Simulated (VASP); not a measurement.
# InSb (Imm2) in VASP: single point with r2SCAN

Aim: the single point of InSb with r2SCAN.

Everything below comes from runs of VASP 6.6.1. Logs are shortened: lines on timing, memory, paths and dates and some standing lists are left out, and cuts for length are marked.

### 1 The cell of the first run

It takes space group Imm2 (No. 44, orthorhombic). Conventional cell: a = 4.590 Å, b = 4.639 Å, c = 6.591 Å, α = 90.00°, β = 90.00°, γ = 90.00°. In (site symmetry mm2) has 4 Sb at 2.83 to 2.84 Å within 3.7 Å. Within 3.7 Å of Sb (site symmetry mm2) lie 4 In at 2.83 to 2.84 Å.

### 2 Single point, r2SCAN

Contents of POSCAR:

```
InSb
1.0
   -0.0173306379      3.2629620701      3.2954908542
    3.2629620701     -0.0173306379      3.2954908542
    3.2456314322      3.2456314322      0.0000000000
In Sb
1 1
Direct
   -0.0008696581     -0.0008696581      0.0008696581
    0.2508696581      0.2508696581      0.2491303419
```

Contents of INCAR.step1:

```
PREC = Accurate
ENCUT = 550
ISMEAR = 0
SIGMA = 0.01
LREAL = F
LASPH = T
NELM = 120
NBANDS = 16
GGA = PE
ALGO = Normal
EDIFF = 1E-5
LWAVE = T
LCHARG = F
GGA_COMPAT = F
```

Contents of INCAR.step2:

```
PREC = Accurate
ENCUT = 550
EDIFF = 1E-6
ISMEAR = 0
SIGMA = 0.01
LREAL = F
LASPH = T
NELM = 120
ALGO = Normal
ISIF = 2
LWAVE = F
LCHARG = F
METAGGA = R2SCAN
LMIXTAU = T
NBANDS = 16
ISTART = 1
GGA_COMPAT = F
```

Contents of KPOINTS:

```
regular mesh
0
Gamma
  10 10 10
```

Potentials or basis: VASP PAW PBE potentials, release 64 (In_d, Sb).

On the command line:

```console
$ cat potpaw_PBE.64/In_d/POTCAR potpaw_PBE.64/Sb/POTCAR > POTCAR
$ cp INCAR.step1 INCAR
$ mpirun -np 1 vasp_std > vasp.out
$ cp INCAR.step2 INCAR
$ mpirun -np 1 vasp_std > vasp.out
```

OUTCAR:

```text
PREC = Accurate
   ENCUT = 550
   EDIFF = 1E-6
   ISMEAR = 0
   LREAL = F
   LASPH = T
   NELM = 120
   ISIF = 2
   METAGGA = R2SCAN
   ISTART = 1

 ion  position               nearest neighbor table
   1  0.999  0.999  0.001-   2 2.83   2 2.83   2 2.84   2 2.84
   2  0.251  0.251  0.249-   1 2.83   1 2.83   1 2.84   1 2.84

  LATTYP: Found a body centered orthorhombic cell.
 ALAT       =     4.5900159899
 B/A-ratio  =     1.0106793629
 C/A-ratio  =     1.4359387250

  Lattice vectors:

 A1 = (   0.0173306379,  -3.2629620701,  -3.2954908542)
 A2 = (  -0.0173306379,   3.2629620701,  -3.2954908542)
 A3 = (   3.2629620701,  -0.0173306379,   3.2954908542)

Analysis of symmetry for initial positions (statically):
=====================================================================
 Subroutine PRICEL returns:
 Original cell was already a primitive cell.

 Routine SETGRP: Setting up the symmetry group for a
 body centered orthorhombic supercell.

 Subroutine GETGRP returns: Found  4 space group operations
 (whereof  4 operations were pure point group operations)
 out of a pool of  8 trial point group operations.

The static configuration has the point symmetry C_2v.

Analysis of symmetry for dynamics (positions and initial velocities):
=====================================================================
 Subroutine PRICEL returns:
 Original cell was already a primitive cell.

 Routine SETGRP: Setting up the symmetry group for a
 body centered orthorhombic supercell.

 Subroutine GETGRP returns: Found  4 space group operations
 (whereof  4 operations were pure point group operations)
 out of a pool of  8 trial point group operations.

The dynamic configuration has the point symmetry C_2v.

 Subroutine INISYM returns: Found  4 space group operations
 (whereof  4 operations are pure point group operations),
 and found     1 'primitive' translations

----------------------------------------------------------------------------------------

                                     Primitive cell

  volume of cell :      70.1717

  direct lattice vectors                    reciprocal lattice vectors
    -0.017330638  3.262962070  3.295490854    -0.152425422  0.152425422  0.151722466
     3.262962070 -0.017330638  3.295490854     0.152425422 -0.152425422  0.151722466
     3.245631432  3.245631432  0.000000000     0.154053228  0.154053228 -0.151722466

  length of vectors
     4.637615960  4.637615960  4.590015990     0.263603348  0.263603348  0.265489173

  position of ions in fractional coordinates (direct lattice)
     0.999130342  0.999130342  0.000869658
     0.250869658  0.250869658  0.249130342

  ion indices of the primitive-cell ions
   primitive index   ion index
                 1           1
                 2           2

----------------------------------------------------------------------------------------

 KPOINTS: regular mesh

Automatic generation of k-mesh.
 Grid dimensions read from file:
 generate k-points for:   10   10   10

 Generating k-lattice:

  Cartesian coordinates                     Fractional coordinates (reciprocal lattice)
    -0.015242542  0.015242542  0.015172247     0.100000000  0.000000000  0.000000000
     0.015242542 -0.015242542  0.015172247     0.000000000  0.100000000  0.000000000
     0.015405323  0.015405323 -0.015172247    -0.000000000 -0.000000000  0.100000000

  Length of vectors
     0.026360335  0.026360335  0.026548917

  Shift w.r.t. Gamma in fractional coordinates (k-lattice)
     0.000000000  0.000000000  0.000000000

 Subroutine IBZKPT returns following result:
 ===========================================

 Found    171 irreducible k-points:

 Following reciprocal coordinates:
            Coordinates               Weight
  0.000000  0.000000  0.000000      1.000000
  0.100000 -0.000000  0.000000      4.000000
  0.200000 -0.000000  0.000000      4.000000
  0.300000  0.000000  0.000000      4.000000
  0.400000 -0.000000  0.000000      4.000000
  0.500000  0.000000  0.000000      2.000000
[... 16 lines left out ...]
  0.300000  0.300000  0.000000      2.000000
  0.400000  0.300000  0.000000      4.000000
 [... further k-points ...]
   k-points           NKPTS =    171   k-points in BZ     NKDIM =    171   number of bands    NBANDS=     16
   number of dos      NEDOS =    301   number of ions     NIONS =      2
   total plane-waves  NPLWV =  46656
   dimension x,y,z NGX =    36 NGY =   36 NGZ =   36
   dimension x,y,z NGXF=    72 NGYF=   72 NGZF=   72
   ions per type =               1   1
   NGX,Y,Z   is equivalent  to a cutoff of  12.91, 12.91, 13.04 a.u.
   NGXF,Y,Z  is equivalent  to a cutoff of  25.81, 25.81, 26.08 a.u.
 SYSTEM =  unknown system
   PREC   = accura    normal or accurate (medium, high low for compatibility)
   ISTART =      1    job   : 0-new  1-cont  2-samecut
   ICHARG =      0    charge: 1-file 2-atom 10-const
   ISPIN  =      1    spin polarized calculation?
   LNONCOLLINEAR =      F non collinear calculations
   LSORBIT =      F    spin-orbit coupling
   LASPH  =      T    aspherical Exc in radial PAW
   ENCUT  =  550.0 eV  40.42 Ry    6.36 a.u.   8.87  8.87  8.78*2*pi/ulx,y,z
   NELM   =    120;   NELMIN=  2; NELMDL=  0     # of ELM steps
   EDIFF  = 0.1E-05   stopping-criterion for ELM
   LREAL  =      F    real-space projection
   EDIFFG = 0.1E-04   stopping-criterion for IOM
   NSW    =      0    number of steps for IOM
   IBRION =     -1    ionic relax: 0-MD 1-quasi-New 2-CG
   NFREE  =      0    steps in history (QN), initial steepest desc. (CG)
   ISIF   =      2    stress and relaxation
   ISYM   =      2    0-nonsym 1-usesym 2-fastsym
   POTIM  = 0.5000    time-step for ionic-motion
   TEBEG  =    0.0;   TEEND  =   0.0 temperature during run
   PSTRESS=    0.0 pullay stress
   NELECT =      18.0000    total number of electrons
   NUPDOWN=      -1.0000    fix difference up-down
   EMIN   =  10.00;   EMAX   =-10.00  energy-range for DOS
   EFERMI =   0.00;   METHOD = LEGACY
   ISMEAR =     0;   SIGMA  =   0.01  broadening in eV -4-tet -1-fermi 0-gaus
   EFERMI_NEDOS =   21; number of points for ismear=-14 and -15
   IALGO  =     38    algorithm
   IMIX   =      4    mixing-type and parameters
     AMIX     =   0.40;   BMIX     =  1.00
     AMIX_MAG =   1.60;   BMIX_MAG =  1.00
  volume/ion in A,a.u.               =      35.09       236.77
  Fermi-wavevector in a.u.,A,eV,Ry     =   1.040188  1.965670 14.721373  1.081990
  Thomas-Fermi vector in A             =   2.174752
   LORBIT       =      0    0 simple, 1 ext, 2 COOP (PROOUT), +10 PAW based schemes
   METAGGA = R2SCAN    functional components
   LHFCALC =     F    Hartree Fock is set to
   AEXX    =    0.0000 exact exchange contribution
   IVDW    =     0    specifies the selected vdW correction
   LEPSILON=     F    determine dielectric tensor
   LRPA    =     F    only Hartree local field effects (RPA)
 non-spin polarized calculation
 Gauss-broadening in eV      SIGMA  =   0.01
  energy-cutoff  :      550.00
  volume of cell :       70.17
 maximum number of plane-waves:      2078
   NGX = 17   NGY = 17   NGZ = 17

 number of electron      17.9999998 magnetization

 Free energy of the ion-electron system (eV)
  ---------------------------------------------------
  ext. energy  EPLUGINS =         0.00000000
  ---------------------------------------------------
  free energy    TOTEN  =       -48.76665868 eV

  energy without entropy =      -48.76664826  energy(sigma->0) =      -48.76665347

 E-fermi :   4.6421     XC(G=0):  -9.1018

 val. band max:        4.6393242694   @ k =   0.0000   0.0000   0.0000
 cond. band min:       4.6449373782   @ k =   0.0000   0.0000   0.0000
 fundamental gap:      0.0056131087
 Fermi energy:         4.6421308237

 k-point     1 :       0.0000    0.0000    0.0000
  band No.  band energies     occupation
      1     -10.4408      2.00000
      2     -10.4392      2.00000
      3     -10.4383      2.00000
      4     -10.3478      2.00000
      5     -10.3461      2.00000
      6      -6.3272      2.00000
[... 8 lines left out ...]
     15      13.1538      0.00000
     16      13.3055      0.00000

 k-point     2 :       0.1000   -0.0000    0.0000
  band No.  band energies     occupation
      1     -10.4437      2.00000
      2     -10.4377      2.00000
      3     -10.4372      2.00000
      4     -10.3479      2.00000
      5     -10.3462      2.00000
      6      -6.2360      2.00000
[... 8 lines left out ...]
     15      12.5696      0.00000
     16      12.7103      0.00000

 k-point     3 :       0.2000   -0.0000    0.0000
  band No.  band energies     occupation
      1     -10.4545      2.00000
      2     -10.4327      2.00000
      3     -10.4321      2.00000
      4     -10.3480      2.00000
      5     -10.3463      2.00000
      6      -5.9733      2.00000
[... 8 lines left out ...]
     15      12.1936      0.00000
     16      12.3127      0.00000

 k-point     4 :       0.3000    0.0000    0.0000
  band No.  band energies     occupation
      1     -10.4680      2.00000
      2     -10.4268      2.00000
      3     -10.4263      2.00000
      4     -10.3477      2.00000
      5     -10.3459      2.00000
      6      -5.5813      2.00000
[... 8 lines left out ...]
     15      12.4579      0.00000
     16      12.5533      0.00000

 k-point     5 :       0.4000   -0.0000    0.0000
  band No.  band energies     occupation
      1     -10.4787      2.00000
      2     -10.4226      2.00000
      3     -10.4221      2.00000
      4     -10.3469      2.00000
      5     -10.3451      2.00000
      6      -5.1706      2.00000
[... 8 lines left out ...]
     15      13.3375      0.00000
     16      13.4104      0.00000

 k-point     6 :       0.5000    0.0000    0.0000
  band No.  band energies     occupation
      1     -10.4828      2.00000
      2     -10.4210      2.00000
      3     -10.4206      2.00000
      4     -10.3465      2.00000
      5     -10.3446      2.00000
      6      -4.9745      2.00000
[... 8 lines left out ...]
     15      14.2000      0.00000
     16      14.2647      0.00000

 k-point     7 :       0.1000    0.1000    0.0000
  band No.  band energies     occupation
      1     -10.4489      2.00000
      2     -10.4353      2.00000
      3     -10.4343      2.00000
      4     -10.3473      2.00000
      5     -10.3469      2.00000
      6      -6.2056      2.00000
[... 8 lines left out ...]
     15      11.8131      0.00000
     16      13.4097      0.00000

 k-point     8 :       0.2000    0.1000    0.0000
  band No.  band energies     occupation
      1     -10.4581      2.00000
      2     -10.4302      2.00000
      3     -10.4302      2.00000
      4     -10.3485      2.00000
      5     -10.3463      2.00000
      6      -5.9992      2.00000
[... 8 lines left out ...]
     15      12.2782      0.00000
     16      13.1031      0.00000

 k-point     9 :       0.3000    0.1000    0.0000
  band No.  band energies     occupation
      1     -10.4696      2.00000
      2     -10.4256      2.00000
      3     -10.4243      2.00000
      4     -10.3489      2.00000
      5     -10.3457      2.00000
      6      -5.6464      2.00000
[... 8 lines left out ...]
     15      12.6361      0.00000
     16      13.1507      0.00000
[... 172 lines left out ...]
 k-point    19 :       0.5000    0.2000    0.0000
  band No.  band energies     occupation
      1     -10.4926      2.00000
      2     -10.4138      2.00000
      3     -10.4120      2.00000
      4     -10.3512      2.00000
      5     -10.3446      2.00000
      6      -4.8143      2.00000
[... 8 lines left out ...]
     15      14.2517      0.00000
     16      14.3966      0.00000

 k-point    20 :      -0.4000    0.2000    0.0000
  band No.  band energies     occupation
      1     -10.4910      2.00000
      2     -10.4146      2.00000
      3     -10.4134      2.00000
      4     -10.3486      2.00000
      5     -10.3469      2.00000
      6      -4.7603      2.00000
[... 8 lines left out ...]
     15      13.0991      0.00000
     16      13.9221      0.00000

 k-point    21 :      -0.3000    0.2000    0.0000
  band No.  band energies     occupation
      1     -10.4842      2.00000
      2     -10.4179      2.00000
      3     -10.4171      2.00000
      4     -10.3492      2.00000
      5     -10.3463      2.00000
      6      -5.0441      2.00000
[... 8 lines left out ...]
     15      13.0322      0.00000
     16      14.3651      0.00000

 k-point    22 :      -0.2000    0.2000    0.0000
  band No.  band energies     occupation
      1     -10.4737      2.00000
      2     -10.4241      2.00000
      3     -10.4214      2.00000
      4     -10.3502      2.00000
      5     -10.3451      2.00000
      6      -5.4423      2.00000
[... 8 lines left out ...]
     15      13.3147      0.00000
     16      13.8034      0.00000

 k-point    23 :       0.3000    0.3000    0.0000
  band No.  band energies     occupation
      1     -10.4920      2.00000
      2     -10.4120      2.00000
      3     -10.4102      2.00000
      4     -10.3566      2.00000
      5     -10.3421      2.00000
      6      -5.3091      2.00000
[... 8 lines left out ...]
     15      14.2239      0.00000
     16      14.6412      0.00000

 k-point    24 :       0.4000    0.3000    0.0000
  band No.  band energies     occupation
      1     -10.5005      2.00000
      2     -10.4068      2.00000
      3     -10.4058      2.00000
      4     -10.3582      2.00000
      5     -10.3414      2.00000
      6      -4.9656      2.00000
[... 8 lines left out ...]
     15      14.6717      0.00000
     16      15.0473      0.00000

 [... further k-points ...]
[... 5 lines left out ...]
  --------------------------------------------------------------------------------------
  -------------------------------------------------------------------------------------
  Total        0.1136708      0.1136708     -0.0188347      0.1362599      0.0000000      0.0000000
  in kB        2.5953607      2.5953607     -0.4300385      3.1111204      0.0000000      0.0000000
  external PRESSURE =       1.5868943 kB  Pullay stress =       0.0000000 kB

 VOLUME and BASIS-vectors are now :
 -----------------------------------------------------------------------------
  energy-cutoff  :      550.00
  volume of cell :       70.17
      direct lattice vectors                 reciprocal lattice vectors
    -0.017330638  3.262962070  3.295490854    -0.152425422  0.152425422  0.151722466
     3.262962070 -0.017330638  3.295490854     0.152425422 -0.152425422  0.151722466
     3.245631432  3.245631432  0.000000000     0.154053228  0.154053228 -0.151722466

 POSITION                                       TOTAL-FORCE (eV/Angst)
 -----------------------------------------------------------------------------------
      3.24563      3.24563      6.58525         0.000000      0.000000     -0.001241
      1.62282      1.62282      1.65348        -0.000000     -0.000000      0.001241
 -----------------------------------------------------------------------------------
    total drift:                               -0.000000     -0.000000      0.000724

  FREE ENERGIE OF THE ION-ELECTRON SYSTEM (eV)
  ---------------------------------------------------
  free  energy   TOTEN  =       -48.7666586845 eV

  energy  without entropy=      -48.7666482554  energy(sigma->0) =      -48.76665347
```

Run time: 17 min. Hardware: 1 thread of Oxide Virtual Turin-like, shared host; peak memory 0.35 GiB.

What came out:

* Free energy: -48.7667 eV
* Pressure: 0.2 GPa
* Band gap on the k mesh: 0.01 eV

Caveat: semilocal functionals underestimate gaps, and a narrow one can read as zero; the PAW data sets were made with another functional, which shifts forces and pressure a little; spin-orbit coupling is left out, which moves the levels of the heavy elements.
